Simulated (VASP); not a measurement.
# Pb in VASP: further runs

Pb is run at these levels: LDA; tasks: single point.

Program: VASP 6.6.1. These are calculated values, not measurements. Logs are shortened: lines on timing, memory, paths and dates and some standing lists are left out, and cuts for length are marked.

### 1 The cell of the first run

Symmetry: I4_1/amd, No. 141, tetragonal system. The conventional cell has a = 4.766 Å, b = 4.766 Å, c = 6.878 Å, α = 90.00°, β = 90.00°, γ = 90.00°. Within 3.9 Å of Pb (site symmetry -4m2) lie 4 Pb at 2.94 Å.

### 2 Single point, LDA (equal xx and yy strain of -2 %)

Contents of INCAR:

```
  PREC = Accurate
  ENCUT = 520
  EDIFF = 1E-6
  ISMEAR = -1
  SIGMA = 0.05
  LREAL = False
  LASPH = True
  NELM = 60
  ALGO = Normal
  ISIF = 2
  LWAVE = False
  LCHARG = False
  NBANDS = 21
```

Contents of KPOINTS:

```
regular mesh
0
Gamma
  8 8 8
```

Contents of POSCAR:

```
Pb
1.0
    0.0000000000      3.3702200544      3.4390000555
    3.3702200544      0.0000000000      3.4390000555
    3.3702200544      3.3702200544      0.0000000000
Pb
2
Direct
    0.0000000000      0.0000000000      0.0000000000
    0.2500000000      0.2500000000      0.2500000000
```

Potentials or basis: VASP PAW LDA potentials, release 64 (Pb_d).

Run with:

```console
cat potpaw_LDA.64/Pb_d/POTCAR > POTCAR
mpirun -np 1 vasp_std > vasp.out
```

OUTCAR:

```text
PREC = Accurate
   ENCUT = 520
   EDIFF = 1E-6
   ISMEAR = -1
   LREAL = False
   LASPH = True
   NELM = 60
   ISIF = 2

 ion  position               nearest neighbor table
   1  0.000  0.000  0.000-   2 2.94   2 2.94   2 2.94   2 2.94
   2  0.250  0.250  0.250-   1 2.94   1 2.94   1 2.94   1 2.94

  LATTYP: Found a body centered tetragonal cell.
 ALAT       =     4.7662109091
 C/A-ratio  =     1.4430750636

  Lattice vectors:

 A1 = (  -3.3702200544,   0.0000000000,   3.4390000555)
 A2 = (   3.3702200544,   0.0000000000,   3.4390000555)
 A3 = (   0.0000000000,   3.3702200544,  -3.4390000555)

Analysis of symmetry for initial positions (statically):
=====================================================================
 Subroutine PRICEL returns:
 Original cell was already a primitive cell.

 Routine SETGRP: Setting up the symmetry group for a
 body centered tetragonal supercell.

 Subroutine GETGRP returns: Found 16 space group operations
 (whereof  8 operations were pure point group operations)
 out of a pool of 16 trial point group operations.

The static configuration has the point symmetry D_2d.
 The point group associated with its full space group is D_4h.

Analysis of symmetry for dynamics (positions and initial velocities):
=====================================================================
 Subroutine PRICEL returns:
 Original cell was already a primitive cell.

 Routine SETGRP: Setting up the symmetry group for a
 body centered tetragonal supercell.

 Subroutine GETGRP returns: Found 16 space group operations
 (whereof  8 operations were pure point group operations)
 out of a pool of 16 trial point group operations.

The dynamic configuration has the point symmetry D_2d.
 The point group associated with its full space group is D_4h.

 Subroutine INISYM returns: Found 16 space group operations
 (whereof  8 operations are pure point group operations),
 and found     1 'primitive' translations

----------------------------------------------------------------------------------------

                                     Primitive cell

  volume of cell :      78.1230

  direct lattice vectors                    reciprocal lattice vectors
     0.000000000  3.370220054  3.439000056    -0.148358265  0.148358265  0.145391100
     3.370220054  0.000000000  3.439000056     0.148358265 -0.148358265  0.145391100
     3.370220054  3.370220054  0.000000000     0.148358265  0.148358265 -0.145391100

  length of vectors
     4.815091338  4.815091338  4.766210909     0.255262456  0.255262456  0.255262456

  position of ions in fractional coordinates (direct lattice)
     0.000000000  0.000000000  0.000000000
     0.250000000  0.250000000  0.250000000

  ion indices of the primitive-cell ions
   primitive index   ion index
                 1           1
                 2           2

----------------------------------------------------------------------------------------

 KPOINTS: regular mesh

Automatic generation of k-mesh.
 Grid dimensions read from file:
 generate k-points for:    8    8    8

 Generating k-lattice:

  Cartesian coordinates                     Fractional coordinates (reciprocal lattice)
    -0.018544783  0.018544783  0.018173887     0.125000000  0.000000000  0.000000000
     0.018544783 -0.018544783  0.018173887     0.000000000  0.125000000  0.000000000
     0.018544783  0.018544783 -0.018173887     0.000000000  0.000000000  0.125000000

  Length of vectors
     0.031907807  0.031907807  0.031907807

  Shift w.r.t. Gamma in fractional coordinates (k-lattice)
     0.000000000  0.000000000  0.000000000

 Subroutine IBZKPT returns following result:
 ===========================================

 Found     59 irreducible k-points:

 Following reciprocal coordinates:
            Coordinates               Weight
  0.000000  0.000000  0.000000      1.000000
  0.125000  0.000000  0.000000      8.000000
  0.250000  0.000000  0.000000      8.000000
  0.375000  0.000000  0.000000      8.000000
  0.500000  0.000000  0.000000      4.000000
  0.125000  0.125000  0.000000      2.000000
[... 16 lines left out ...]
  0.250000  0.000000  0.125000     16.000000
  0.375000  0.000000  0.125000     16.000000
 [... further k-points ...]
   k-points           NKPTS =     59   k-points in BZ     NKDIM =     59   number of bands    NBANDS=     21
   number of dos      NEDOS =    301   number of ions     NIONS =      2
   total plane-waves  NPLWV =  46656
   dimension x,y,z NGX =    36 NGY =   36 NGZ =   36
   dimension x,y,z NGXF=    72 NGYF=   72 NGZF=   72
   ions per type =               2
   NGX,Y,Z   is equivalent  to a cutoff of  12.43, 12.43, 12.56 a.u.
   NGXF,Y,Z  is equivalent  to a cutoff of  24.86, 24.86, 25.11 a.u.
 SYSTEM =  unknown system
   PREC   = accura    normal or accurate (medium, high low for compatibility)
   ISTART =      0    job   : 0-new  1-cont  2-samecut
   ICHARG =      2    charge: 1-file 2-atom 10-const
   ISPIN  =      1    spin polarized calculation?
   LNONCOLLINEAR =      F non collinear calculations
   LSORBIT =      F    spin-orbit coupling
   LASPH  =      T    aspherical Exc in radial PAW
   ENCUT  =  520.0 eV  38.22 Ry    6.18 a.u.   8.95  8.95  8.86*2*pi/ulx,y,z
   NELM   =     60;   NELMIN=  2; NELMDL= -5     # of ELM steps
   EDIFF  = 0.1E-05   stopping-criterion for ELM
   LREAL  =      F    real-space projection
   EDIFFG = 0.1E-04   stopping-criterion for IOM
   NSW    =      0    number of steps for IOM
   IBRION =     -1    ionic relax: 0-MD 1-quasi-New 2-CG
   NFREE  =      0    steps in history (QN), initial steepest desc. (CG)
   ISIF   =      2    stress and relaxation
   ISYM   =      2    0-nonsym 1-usesym 2-fastsym
   POTIM  = 0.5000    time-step for ionic-motion
   TEBEG  =    0.0;   TEEND  =   0.0 temperature during run
   PSTRESS=    0.0 pullay stress
   NELECT =      28.0000    total number of electrons
   NUPDOWN=      -1.0000    fix difference up-down
   EMIN   =  10.00;   EMAX   =-10.00  energy-range for DOS
   EFERMI =   0.00;   METHOD = LEGACY
   ISMEAR =    -1;   SIGMA  =   0.05  broadening in eV -4-tet -1-fermi 0-gaus
   EFERMI_NEDOS =   21; number of points for ismear=-14 and -15
   IALGO  =     38    algorithm
   IMIX   =      4    mixing-type and parameters
     AMIX     =   0.40;   BMIX     =  1.00
     AMIX_MAG =   1.60;   BMIX_MAG =  1.00
  volume/ion in A,a.u.               =      39.06       263.60
  Fermi-wavevector in a.u.,A,eV,Ry     =   1.162879  2.197523 18.398996  1.352288
  Thomas-Fermi vector in A             =   2.299435
   LORBIT       =      0    0 simple, 1 ext, 2 COOP (PROOUT), +10 PAW based schemes
   GGA     = CA    functional components
   LHFCALC =     F    Hartree Fock is set to
   AEXX    =    0.0000 exact exchange contribution
   IVDW    =     0    specifies the selected vdW correction
   LEPSILON=     F    determine dielectric tensor
   LRPA    =     F    only Hartree local field effects (RPA)
 non-spin polarized calculation
  energy-cutoff  :      520.00
  volume of cell :       78.12
 maximum number of plane-waves:      2132
   NGX = 17   NGY = 17   NGZ = 17

 number of electron      28.0000008 magnetization

 Free energy of the ion-electron system (eV)
  ---------------------------------------------------
  ext. energy  EPLUGINS =         0.00000000
  ---------------------------------------------------
  free energy    TOTEN  =        -7.88956794 eV

  energy without entropy =       -7.88598237  energy(sigma->0) =       -7.88777515

 E-fermi :   4.4701     XC(G=0):  -8.9365

 val. band max:        4.4604318760   @ k =  -0.1250   0.0000   0.1250
 cond. band min:       4.4836459606   @ k =   0.1250   0.0000   0.0000
 fundamental gap:      0.0232140845
 Fermi energy:         4.4701350356

 k-point     1 :       0.0000    0.0000    0.0000
  band No.  band energies     occupation
      1     -12.8186      2.00000
      2     -12.8186      2.00000
      3     -12.8055      2.00000
      4     -12.7307      2.00000
      5     -12.7239      2.00000
      6     -12.2609      2.00000
[... 13 lines left out ...]
     20      12.2033      0.00000
     21      12.4941      0.00000

 k-point     2 :       0.1250    0.0000    0.0000
  band No.  band energies     occupation
      1     -12.8355      2.00000
      2     -12.8282      2.00000
      3     -12.8096      2.00000
      4     -12.7052      2.00000
      5     -12.7002      2.00000
      6     -12.2809      2.00000
[... 13 lines left out ...]
     20      11.6506      0.00000
     21      11.8695      0.00000

 k-point     3 :       0.2500    0.0000    0.0000
  band No.  band energies     occupation
      1     -12.8585      2.00000
      2     -12.8482      2.00000
      3     -12.8014      2.00000
      4     -12.6660      2.00000
      5     -12.6628      2.00000
      6     -12.3102      2.00000
[... 13 lines left out ...]
     20      11.5758      0.00000
     21      11.6390      0.00000

 k-point     4 :       0.3750    0.0000    0.0000
  band No.  band energies     occupation
      1     -12.8711      2.00000
      2     -12.8583      2.00000
      3     -12.7918      2.00000
      4     -12.6415      2.00000
      5     -12.6394      2.00000
      6     -12.3283      2.00000
[... 13 lines left out ...]
     20      12.2140      0.00000
     21      12.2659      0.00000

 k-point     5 :       0.5000    0.0000    0.0000
  band No.  band energies     occupation
      1     -12.8745      2.00000
      2     -12.8607      2.00000
      3     -12.7876      2.00000
      4     -12.6347      2.00000
      5     -12.6329      2.00000
      6     -12.3348      2.00000
[... 13 lines left out ...]
     20      12.4466      0.00000
     21      12.8919      0.00000
[... 382 lines left out ...]
     20      12.7982      0.00000
     21      14.9087      0.00000

 k-point    22 :       0.1250    0.0000    0.1250
  band No.  band energies     occupation
      1     -12.8322      2.00000
      2     -12.8304      2.00000
      3     -12.8179      2.00000
      4     -12.7096      2.00000
      5     -12.6778      2.00000
      6     -12.3273      2.00000
[... 13 lines left out ...]
     20      10.8132      0.00000
     21      12.6004      0.00000

 k-point    23 :       0.2500    0.0000    0.1250
  band No.  band energies     occupation
      1     -12.8605      2.00000
      2     -12.8404      2.00000
      3     -12.8095      2.00000
      4     -12.6778      2.00000
      5     -12.6350      2.00000
      6     -12.3768      2.00000
[... 13 lines left out ...]
     20      10.9918      0.00000
     21      12.4276      0.00000

 k-point    24 :       0.3750    0.0000    0.1250
  band No.  band energies     occupation
      1     -12.8850      2.00000
      2     -12.8568      2.00000
      3     -12.7818      2.00000
      4     -12.6432      2.00000
      5     -12.6073      2.00000
      6     -12.3991      2.00000
[... 13 lines left out ...]
     20      11.9872      0.00000
     21      12.8325      0.00000

 [... further k-points ...]
[... 5 lines left out ...]
  --------------------------------------------------------------------------------------
  -------------------------------------------------------------------------------------
  Total        0.3332891      0.3332891      0.2339884      0.0000000      0.0000000      0.0000000
  in kB        6.8352282      6.8352282      4.7987284      0.0000000      0.0000000      0.0000000
  external PRESSURE =       6.1563950 kB  Pullay stress =       0.0000000 kB

 VOLUME and BASIS-vectors are now :
 -----------------------------------------------------------------------------
  energy-cutoff  :      520.00
  volume of cell :       78.12
      direct lattice vectors                 reciprocal lattice vectors
     0.000000000  3.370220054  3.439000056    -0.148358265  0.148358265  0.145391100
     3.370220054  0.000000000  3.439000056     0.148358265 -0.148358265  0.145391100
     3.370220054  3.370220054  0.000000000     0.148358265  0.148358265 -0.145391100

 POSITION                                       TOTAL-FORCE (eV/Angst)
 -----------------------------------------------------------------------------------
      0.00000      0.00000      0.00000        -0.000000     -0.000000     -0.000000
      1.68511      1.68511      1.71950         0.000000      0.000000      0.000000
 -----------------------------------------------------------------------------------
    total drift:                                0.000000      0.000000      0.000000

  FREE ENERGIE OF THE ION-ELECTRON SYSTEM (eV)
  ---------------------------------------------------
  free  energy   TOTEN  =        -7.8895679417 eV

  energy  without entropy=       -7.8859823660  energy(sigma->0) =       -7.88777515
```

Run time: 2.7 min. Hardware: 1 thread of Intel Xeon 8259CL, shared host; peak memory 0.18 GiB.

Results:

```yaml
Free_energy: -7.8896 eV
Pressure: 0.6 GPa
Band_gap_on_the_k_mesh: zero (bands 14 and 15 overlap by 1.20 eV)
```

Levels at points of the mesh, in eV from the Fermi level:
```
           k point  band 10  band 11  band 12  band 13  band 14  band 15  band 16  band 17  band 18  band 19
(0.00, 0.00, 0.00)   -16.68   -11.44    -3.78     0.29     0.42     0.42     2.36     2.36     2.44     4.01
(0.50, 0.00, 0.00)   -16.62   -10.01    -7.23    -1.03    -0.91    -0.77     3.49     3.56     5.31     7.51
(0.50, 0.50, 0.00)   -16.58    -8.68    -8.68    -2.07    -2.07     0.83     0.83     7.32     7.32     8.33
(0.50, 0.00, 0.50)   -16.59    -8.63    -8.63    -2.17    -2.17     0.74     0.74     7.35     7.35     8.35
```

Caveat: the cell differs from its parent crystal (equal xx and yy strain of -2 %); spin-orbit coupling is left out, which moves the levels of the heavy elements.

### 3 Single point, LDA (equal xx and yy strain of +1 %)

Contents of INCAR:

```
SYSTEM = Pb
PREC     = Accurate       ! precision mode
ENCUT    = 520            ! plane-wave cutoff, eV
EDIFF    = 1E-7           ! SCF threshold, eV
ISMEAR   = -1             ! smearing method
SIGMA    = 0.05           ! smearing width, eV
LREAL    = .False.        ! projectors in reciprocal space
LASPH    = .True.         ! aspherical terms in the spheres
NELM     = 100            ! most SCF steps
ALGO     = Normal         ! electronic algorithm
ISIF     = 2              ! what is computed and relaxed
LWAVE    = .False.        ! write WAVECAR
LCHARG   = .True.         ! write CHGCAR
LELF     = .True.         ! ELF
LVHAR    = .True.       
NBANDS   = 21             ! bands
```

Contents of KPOINTS:

```
regular mesh
0
Gamma
  8 8 8
  0 0 0
```

Contents of POSCAR:

```
Pb
1.0
    0.0000000000      3.4733900561      3.4390000555
    3.4733900561      0.0000000000      3.4390000555
    3.4733900561      3.4733900561      0.0000000000
Pb
2
Direct
    0.0000000000      0.0000000000      0.0000000000
    0.2500000000      0.2500000000      0.2500000000
```

Potentials or basis: VASP PAW LDA potentials, release 64 (Pb_d).

Run with:

```console
cat potpaw_LDA.64/Pb_d/POTCAR > POTCAR
mpirun -np 1 vasp_std > vasp.out
```

It took 3.3 min on 1 thread of Intel Xeon 8259CL, shared host; peak memory 0.19 GiB.

Results (log left out):

| Quantity | Value |
| --- | --- |
| Free energy | -7.8804 eV |
| Pressure | -1.3 GPa |
| Band gap on the k mesh | zero (bands 14 and 15 overlap by 1.07 eV) |

Stress tensor (GPa, compression positive):
```
-1.34  0.00  0.00
 0.00 -1.34  0.00
 0.00  0.00 -1.22
```

Levels at points of the mesh, in eV from the Fermi level:
```
           k point  band 11  band 12  band 13  band 14  band 15  band 16  band 17  band 18
(0.00, 0.00, 0.00)   -11.09    -4.11     0.32     0.32     0.38     2.30     2.35     2.35
(0.50, 0.00, 0.00)    -9.77    -7.14    -1.04    -0.80    -0.74     3.42     3.45     5.33
(0.50, 0.50, 0.00)    -8.49    -8.49    -2.00    -2.00     0.76     0.76     6.98     6.98
(0.50, 0.00, 0.50)    -8.51    -8.51    -1.95    -1.95     0.80     0.80     6.96     6.96
```

Caveat: the cell differs from its parent crystal (equal xx and yy strain of +1 %); spin-orbit coupling is left out, which moves the levels of the heavy elements.

### 4 Single point, LDA (equal xy, yz and zx shear strains of -1 %)

Contents of INCAR:

```
PREC = Accurate
ENCUT = 520
EDIFF = 1E-7
ISMEAR = -1
SIGMA = 0.05
LREAL = False
LASPH = True
NELM = 80
ALGO = Normal
ISIF = 2
LWAVE = False
LCHARG = False
GGA = CA
NBANDS = 21
```

Contents of KPOINTS:

```
regular mesh
0
Gamma
  8 8 8
```

Contents of POSCAR:

```
Pb
1.0
   -0.0343900006      3.4218050552      3.4218050552
    3.4218050552     -0.0343900006      3.4218050552
    3.4218050552      3.4218050552     -0.0343900006
Pb
2
Direct
    0.0000000000      0.0000000000      0.0000000000
    0.2500000000      0.2500000000      0.2500000000
```

Run with:

```console
cat potpaw_LDA.64/Pb_d/POTCAR > POTCAR
mpirun -np 1 vasp_std > vasp.out
```

Run time: 2.9 min. Hardware: 1 thread of Intel Xeon 8259CL, shared host; peak memory 0.19 GiB.

Results (log left out):

```yaml
Free_energy: -7.8876 eV
Pressure: -0.7 GPa
Largest_force: 0.115 eV/Å
Band_gap_on_the_k_mesh: zero (bands 14 and 15 overlap by 1.20 eV)
```

Forces in eV/Å, atoms in the order of the input:
```
Pb  -0.067 -0.067 -0.067
Pb   0.067  0.067  0.067
```

Stress tensor (GPa, compression positive):
```
-0.70  0.35  0.35
 0.35 -0.70  0.35
 0.35  0.35 -0.70
```

Levels at points of the mesh, in eV from the Fermi level:
```
           k point  band 11  band 12  band 13  band 14  band 15  band 16  band 17  band 18
(0.00, 0.00, 0.00)   -11.21    -4.00     0.35     0.35     0.36     2.29     2.29     2.46
(0.50, 0.00, 0.00)    -9.88    -7.14    -1.02    -0.79    -0.77     3.42     3.54     5.34
(0.50, 0.50, 0.00)    -8.60    -8.50    -2.06    -1.99     0.74     0.81     7.07     7.09
(0.50, 0.50, 0.50)    -9.78    -7.24    -1.09    -0.85    -0.85     3.43     3.43     5.29
```

Caveat: the cell differs from its parent crystal (equal xy, yz and zx shear strains of -1 %); spin-orbit coupling is left out, which moves the levels of the heavy elements.

### 5 Single point, LDA (equal xy, yz and zx shear strains of +2 %)

Contents of INCAR:

```
ALGO = Normal
EDIFF = 1E-6
ENCUT = 520
ISIF = 2
ISMEAR = -1
LASPH = T
LCHARG = F
LREAL = F
LWAVE = F
NBANDS = 21
NELM = 60
PREC = Accurate
SIGMA = 0.05
```

Contents of KPOINTS:

```
k-points
0
Gamma
  8 8 8
```

Contents of POSCAR:

```
Pb
1.0
    0.0687800011      3.4733900561      3.4733900561
    3.4733900561      0.0687800011      3.4733900561
    3.4733900561      3.4733900561      0.0687800011
Pb
2
Direct
    0.0000000000      0.0000000000      0.0000000000
    0.2500000000      0.2500000000      0.2500000000
```

Run with:

```console
cat potpaw_LDA.64/Pb_d/POTCAR > POTCAR
mpirun -np 1 vasp_std > vasp.out
```

Wall time 3.4 min (1 thread of Intel Xeon 8259CL, shared host); peak memory 0.21 GiB.

It converged, with:

| Property | Result |
| --- | --- |
| Free energy | -7.8804 eV |
| Pressure | -0.7 GPa |
| Largest force | 0.200 eV/Å |
| Band gap on the k mesh | zero (bands 14 and 15 overlap by 1.18 eV) |

Forces in eV/Å, atoms in the order of the input:
```
Pb   0.116  0.116  0.116
Pb  -0.116 -0.116 -0.116
```

Stress tensor (GPa, compression positive):
```
-0.68 -0.65 -0.65
-0.65 -0.68 -0.65
-0.65 -0.65 -0.68
```

Levels at points of the mesh, in eV from the Fermi level:
```csv
k point,band 10,band 11,band 12,band 13,band 14,band 15,band 16,band 17,band 18,band 19
"(0.00, 0.00, 0.00)",-16.66,-11.20,-4.00,0.34,0.37,0.37,2.15,2.46,2.46,4.00
"(0.50, 0.00, 0.00)",-16.59,-9.80,-7.21,-1.07,-0.84,-0.82,3.34,3.57,5.31,7.22
"(0.50, 0.50, 0.00)",-16.56,-8.63,-8.46,-2.09,-1.95,0.71,0.85,7.02,7.09,8.14
"(0.50, 0.50, 0.50)",-16.59,-10.00,-7.03,-0.93,-0.69,-0.69,3.53,3.53,5.40,6.96
```

Caveat: the cell differs from its parent crystal (equal xy, yz and zx shear strains of +2 %); spin-orbit coupling is left out, which moves the levels of the heavy elements.

### 6 The runs side by side

| cell | gap on the mesh (eV) | pressure (GPa) | largest force (eV/Å) |
| --- | --- | --- | --- |
| a = 4.815, b = 4.815, c = 4.766 Å, angles 60.3, 60.3, 59.3°, 2 atoms | none | 0.6 | - |
| a = 4.888, b = 4.888, c = 4.912 Å, angles 59.8, 59.8, 60.3°, 2 atoms | none | -1.3 | - |
| a = 4.839 Å, angles 60.7°, 2 atoms | none | -0.7 | 0.12 |
| a = 4.913 Å, angles 58.7°, 2 atoms | none | -0.7 | 0.20 |

Alike in all rows: task single point; level LDA; potentials or basis VASP PAW LDA potentials, release 64 (Pb_d); no spin polarisation; k mesh 8 × 8 × 8; cutoff (eV) 520; smearing fermi-dirac 0.05 eV.

Caveats: spin-orbit coupling is left out, which moves the levels of the heavy elements.

Total energies depend on the potentials used, so only differences within one code and one set of settings carry meaning.

The gap in the log of VASP goes by the Fermi energy; the results here count the filled bands.